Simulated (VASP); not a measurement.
# Bi (Fm-3m) in VASP: single point with PBE

Aim: the single point of Bi with PBE.

All numbers are computed with VASP 6.6.1; they aren't measurements. Logs are shortened: lines on timing, memory, paths and dates and some standing lists are left out, and cuts for length are marked.

### 1 The cell of the first run

It takes space group Fm-3m (No. 225, cubic). The conventional cell has a = 5.189 Å, b = 5.189 Å, c = 5.189 Å, α = 90.00°, β = 90.00°, γ = 90.00°. Bi (site symmetry m-3m) has 12 Bi at 3.67 Å within 4.8 Å.

This isn't the form of Bi at room conditions, which is rhombohedral.

### 2 Single point, PBE

File INCAR:

```
SYSTEM = Bi
PREC = Accurate ; ENCUT = 500
EDIFF = 1E-6 ; ISMEAR = -1
SIGMA = 0.1 ; LREAL = .False.
LASPH = .True. ; NELM = 120
ALGO = Normal ; ISIF = 2
LWAVE = .False. ; LCHARG = .False.
GGA = PE ; NBANDS = 14
GGA_COMPAT = .False.
```

File KPOINTS:

```
Automatic mesh
0
Gamma
  11 11 11
  0 0 0
```

File POSCAR:

```
Bi
1.0
    0.0000000000      2.5943890000      2.5943890000
    2.5943890000      0.0000000000      2.5943890000
    2.5943890000      2.5943890000      0.0000000000
Bi
1
Direct
    0.0000000000      0.0000000000      0.0000000000
```

Potentials or basis: VASP PAW PBE potentials, release 64 (Bi_d).

On the command line:

```
$ cat potpaw_PBE.64/Bi_d/POTCAR > POTCAR
$ mpirun -np 1 vasp_std > vasp.out
```

OUTCAR:

```text
SYSTEM = Bi
   PREC = Accurate
   ENCUT = 500
   EDIFF = 1E-6
   ISMEAR = -1
   LREAL = .False.
   LASPH = .True.
   NELM = 120
   ISIF = 2
   GGA = PE

 ion  position               nearest neighbor table
   1  0.000  0.000  0.000-

  LATTYP: Found a face centered cubic cell.
 ALAT       =     5.1887780000

  Lattice vectors:

 A1 = (   0.0000000000,   2.5943890000,   2.5943890000)
 A2 = (   2.5943890000,   0.0000000000,   2.5943890000)
 A3 = (   2.5943890000,   2.5943890000,   0.0000000000)

Analysis of symmetry for initial positions (statically):
=====================================================================
 Subroutine PRICEL returns:
 Original cell was already a primitive cell.

 Routine SETGRP: Setting up the symmetry group for a
 face centered cubic supercell.

 Subroutine GETGRP returns: Found 48 space group operations
 (whereof 48 operations were pure point group operations)
 out of a pool of 48 trial point group operations.

The static configuration has the point symmetry O_h .

Analysis of symmetry for dynamics (positions and initial velocities):
=====================================================================
 Subroutine PRICEL returns:
 Original cell was already a primitive cell.

 Routine SETGRP: Setting up the symmetry group for a
 face centered cubic supercell.

 Subroutine GETGRP returns: Found 48 space group operations
 (whereof 48 operations were pure point group operations)
 out of a pool of 48 trial point group operations.

The dynamic configuration has the point symmetry O_h .

 Subroutine INISYM returns: Found 48 space group operations
 (whereof 48 operations are pure point group operations),
 and found     1 'primitive' translations

----------------------------------------------------------------------------------------

                                     Primitive cell

  volume of cell :      34.9249

  direct lattice vectors                    reciprocal lattice vectors
     0.000000000  2.594389000  2.594389000    -0.192723605  0.192723605  0.192723605
     2.594389000  0.000000000  2.594389000     0.192723605 -0.192723605  0.192723605
     2.594389000  2.594389000  0.000000000     0.192723605  0.192723605 -0.192723605

  length of vectors
     3.669020110  3.669020110  3.669020110     0.333807075  0.333807075  0.333807075

  position of ions in fractional coordinates (direct lattice)
     0.000000000  0.000000000  0.000000000

  ion indices of the primitive-cell ions
   primitive index   ion index
                 1           1

----------------------------------------------------------------------------------------

 KPOINTS: Automatic mesh

Automatic generation of k-mesh.
 Grid dimensions read from file:
 generate k-points for:   11   11   11

 Generating k-lattice:

  Cartesian coordinates                     Fractional coordinates (reciprocal lattice)
    -0.017520328  0.017520328  0.017520328     0.090909091  0.000000000  0.000000000
     0.017520328 -0.017520328  0.017520328     0.000000000  0.090909091  0.000000000
     0.017520328  0.017520328 -0.017520328     0.000000000  0.000000000  0.090909091

  Length of vectors
     0.030346098  0.030346098  0.030346098

  Shift w.r.t. Gamma in fractional coordinates (k-lattice)
     0.000000000  0.000000000  0.000000000

 Subroutine IBZKPT returns following result:
 ===========================================

 Found     56 irreducible k-points:

 Following reciprocal coordinates:
            Coordinates               Weight
  0.000000  0.000000  0.000000      1.000000
  0.090909  0.000000  0.000000      8.000000
  0.181818  0.000000  0.000000      8.000000
  0.272727  0.000000  0.000000      8.000000
  0.363636  0.000000  0.000000      8.000000
  0.454545  0.000000  0.000000      8.000000
[... 16 lines left out ...]
 -0.272727  0.181818  0.000000     24.000000
 -0.181818  0.181818  0.000000     12.000000
 [... further k-points ...]
   k-points           NKPTS =     56   k-points in BZ     NKDIM =     56   number of bands    NBANDS=     14
   number of dos      NEDOS =    301   number of ions     NIONS =      1
   total plane-waves  NPLWV =  21952
   dimension x,y,z NGX =    28 NGY =   28 NGZ =   28
   dimension x,y,z NGXF=    56 NGYF=   56 NGZF=   56
   ions per type =               1
   NGX,Y,Z   is equivalent  to a cutoff of  12.69, 12.69, 12.69 a.u.
   NGXF,Y,Z  is equivalent  to a cutoff of  25.37, 25.37, 25.37 a.u.
 SYSTEM =  Bi
   PREC   = accura    normal or accurate (medium, high low for compatibility)
   ISTART =      0    job   : 0-new  1-cont  2-samecut
   ICHARG =      2    charge: 1-file 2-atom 10-const
   ISPIN  =      1    spin polarized calculation?
   LNONCOLLINEAR =      F non collinear calculations
   LSORBIT =      F    spin-orbit coupling
   LASPH  =      T    aspherical Exc in radial PAW
   ENCUT  =  500.0 eV  36.75 Ry    6.06 a.u.   6.69  6.69  6.69*2*pi/ulx,y,z
   NELM   =    120;   NELMIN=  2; NELMDL= -5     # of ELM steps
   EDIFF  = 0.1E-05   stopping-criterion for ELM
   LREAL  =      F    real-space projection
   EDIFFG = 0.1E-04   stopping-criterion for IOM
   NSW    =      0    number of steps for IOM
   IBRION =     -1    ionic relax: 0-MD 1-quasi-New 2-CG
   NFREE  =      0    steps in history (QN), initial steepest desc. (CG)
   ISIF   =      2    stress and relaxation
   ISYM   =      2    0-nonsym 1-usesym 2-fastsym
   POTIM  = 0.5000    time-step for ionic-motion
   TEBEG  =    0.0;   TEEND  =   0.0 temperature during run
   PSTRESS=    0.0 pullay stress
   NELECT =      15.0000    total number of electrons
   NUPDOWN=      -1.0000    fix difference up-down
   EMIN   =  10.00;   EMAX   =-10.00  energy-range for DOS
   EFERMI =   0.00;   METHOD = LEGACY
   ISMEAR =    -1;   SIGMA  =   0.10  broadening in eV -4-tet -1-fermi 0-gaus
   EFERMI_NEDOS =   21; number of points for ismear=-14 and -15
   IALGO  =     38    algorithm
   IMIX   =      4    mixing-type and parameters
     AMIX     =   0.40;   BMIX     =  1.00
     AMIX_MAG =   1.60;   BMIX_MAG =  1.00
  volume/ion in A,a.u.               =      34.92       235.68
  Fermi-wavevector in a.u.,A,eV,Ry     =   1.235170  2.334133 20.757668  1.525646
  Thomas-Fermi vector in A             =   2.369831
   LORBIT       =      0    0 simple, 1 ext, 2 COOP (PROOUT), +10 PAW based schemes
   GGA     = PE    functional components
   LHFCALC =     F    Hartree Fock is set to
   AEXX    =    0.0000 exact exchange contribution
   IVDW    =     0    specifies the selected vdW correction
   LEPSILON=     F    determine dielectric tensor
   LRPA    =     F    only Hartree local field effects (RPA)
 non-spin polarized calculation
  energy-cutoff  :      500.00
  volume of cell :       34.92
 maximum number of plane-waves:       905
   NGX = 13   NGY = 13   NGZ = 13

 number of electron      15.0000006 magnetization

 Free energy of the ion-electron system (eV)
  ---------------------------------------------------
  ext. energy  EPLUGINS =         0.00000000
  ---------------------------------------------------
  free energy    TOTEN  =        -3.67075281 eV

  energy without entropy =       -3.63918270  energy(sigma->0) =       -3.65496776

 E-fermi :   6.6578     XC(G=0):  -9.7566

 val. band max:        6.6439429033   @ k =  -0.2727   0.1818   0.0000
 cond. band min:       6.6798707598   @ k =   0.4545   0.2727   0.0909
 fundamental gap:      0.0359278565
 Fermi energy:         6.6578146522

 k-point     1 :       0.0000    0.0000    0.0000
  band No.  band energies     occupation
      1     -16.4025      2.00000
      2     -16.4025      2.00000
      3     -16.4025      2.00000
      4     -16.3572      2.00000
      5     -16.3572      2.00000
      6      -6.2357      2.00000
      7      10.8446      0.00000
      8      10.8446      0.00000
      9      10.8446      0.00000
     10      14.2133      0.00000
     11      15.7441      0.00000
     12      16.8744      0.00000
     13      16.8744      0.00000
     14      16.8744      0.00000

 k-point     2 :       0.0909    0.0000    0.0000
  band No.  band energies     occupation
      1     -16.4016      2.00000
      2     -16.3984      2.00000
      3     -16.3984      2.00000
      4     -16.3570      2.00000
      5     -16.3570      2.00000
      6      -6.1137      2.00000
      7       9.4703      0.00000
      8      10.7078      0.00000
      9      10.7078      0.00000
     10      14.6587      0.00000
     11      15.5682      0.00000
     12      17.1230      0.00000
     13      17.1230      0.00000
     14      18.3513      0.00000

 k-point     3 :       0.1818    0.0000    0.0000
  band No.  band energies     occupation
      1     -16.3993      2.00000
      2     -16.3913      2.00000
      3     -16.3913      2.00000
      4     -16.3525      2.00000
      5     -16.3525      2.00000
      6      -5.7561      2.00000
      7       7.1978      0.00899
      8      10.3792      0.00000
      9      10.3792      0.00000
     10      14.0421      0.00000
     11      17.1430      0.00000
     12      17.3747      0.00000
     13      17.3747      0.00000
     14      17.6766      0.00000
[... 324 lines left out ...]
 k-point    23 :      -0.2727    0.1818    0.0000
  band No.  band energies     occupation
      1     -16.3944      2.00000
      2     -16.3844      2.00000
      3     -16.3705      2.00000
      4     -16.3440      2.00000
      5     -16.3207      2.00000
      6      -4.4065      2.00000
      7       4.0732      2.00000
      8       6.6439      1.06925
      9       9.7331      0.00000
     10      13.9592      0.00000
     11      16.0793      0.00000
     12      17.1462      0.00000
     13      18.2313      0.00000
     14      18.8563      0.00000

 k-point    24 :      -0.1818    0.1818    0.0000
  band No.  band energies     occupation
      1     -16.3936      2.00000
      2     -16.3887      2.00000
      3     -16.3689      2.00000
      4     -16.3638      2.00000
      5     -16.3270      2.00000
      6      -5.0120      2.00000
      7       5.4351      1.99999
      8       7.3670      0.00166
      9      10.3189      0.00000
     10      14.9127      0.00000
     11      15.9047      0.00000
     12      16.7568      0.00000
     13      17.1590      0.00000
     14      17.8305      0.00000

 [... further k-points ...]
[... 5 lines left out ...]
  --------------------------------------------------------------------------------------
  -------------------------------------------------------------------------------------
  Total       -0.8313344     -0.8313344     -0.8313344     -0.0000000     -0.0000000     -0.0000000
  in kB      -38.1373961    -38.1373961    -38.1373961     -0.0000000     -0.0000000     -0.0000000
  external PRESSURE =     -38.1373961 kB  Pullay stress =       0.0000000 kB

 VOLUME and BASIS-vectors are now :
 -----------------------------------------------------------------------------
  energy-cutoff  :      500.00
  volume of cell :       34.92
      direct lattice vectors                 reciprocal lattice vectors
     0.000000000  2.594389000  2.594389000    -0.192723605  0.192723605  0.192723605
     2.594389000  0.000000000  2.594389000     0.192723605 -0.192723605  0.192723605
     2.594389000  2.594389000  0.000000000     0.192723605  0.192723605 -0.192723605

 POSITION                                       TOTAL-FORCE (eV/Angst)
 -----------------------------------------------------------------------------------
      0.00000      0.00000      0.00000         0.000000      0.000000      0.000000
 -----------------------------------------------------------------------------------
    total drift:                               -0.000000     -0.000000     -0.000000

  FREE ENERGIE OF THE ION-ELECTRON SYSTEM (eV)
  ---------------------------------------------------
  free  energy   TOTEN  =        -3.6707528143 eV

  energy  without entropy=       -3.6391827045  energy(sigma->0) =       -3.65496776
```

Wall time 20 s (1 thread of Intel Xeon Platinum 8259CL at 2.50GHz (Skylake/Cascade Lake), shared host); peak memory 0.16 GiB.

Results:

| Quantity | Value |
| --- | --- |
| Free energy | -3.6708 eV |
| Pressure | -3.8 GPa |
| Band gap on the k mesh | zero (an odd number of electrons rules out a gap without spin polarisation) |

Caveat: the cell stands under tension; spin-orbit coupling is left out, which moves the levels of the heavy elements.

The gap in the log of VASP goes by the Fermi energy; the results here count the filled bands.